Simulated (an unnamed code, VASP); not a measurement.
# One calculation of Ba, two programs

```
CELL_PARAMETERS angstrom
2.06604 -3.58460 0.00000
2.06604 3.58460 0.00000
0.00000 0.00000 3.81698
ATOMIC_POSITIONS crystal
Ba 0.00000 0.00000 0.00000
```

Alike in both runs: functional PBEsol; k mesh 12 × 12 × 12; occupations gaussian, width 0.1 eV; no spin polarisation.

The unnamed code relaxed the structure, and its values are those at the end. VASP's run is a single point on that final structure, the one shown.

|  | VASP | unnamed code |
| --- | --- | --- |
| version | VASP 6.6.1 | unnamed code |
| potentials or method | VASP PAW PBE potentials, release 64 (Ba_sv) | scalar-relativistic, plane waves, PAW |
| plane-wave cutoff (eV) | 520 | 420 |
| valence electrons in the cell | 10 | 10 |

The unnamed code gave:

| Property | Result |
| --- | --- |
| gap on the k mesh at the Fermi level (eV) | none |
| pressure (GPa) | 0.0 |

Question: Which values does VASP return?

Answer: gap on the k mesh at the Fermi level (eV): none; pressure (GPa): 0.1.

VASP's potentials were made for PBE, not for PBEsol. A gap of «none» marks a metal or a gap that the smearing closes.

Spin-orbit coupling is off throughout.

Run times:

- unnamed code: 34 s of wall time on 1 thread of an Arm Neoverse V1, started by `dft run input.yaml --threads 1 --pin off --max-ram 2560MiB --backend cpu --events-out ev --progress --plain --runs-dir out`.

Each run was timed once on a host shared with other jobs, which can slow it. The unnamed code's time covers its whole relaxation, of 3 steps. The unnamed code was a development build. These times show the scale of the cost.
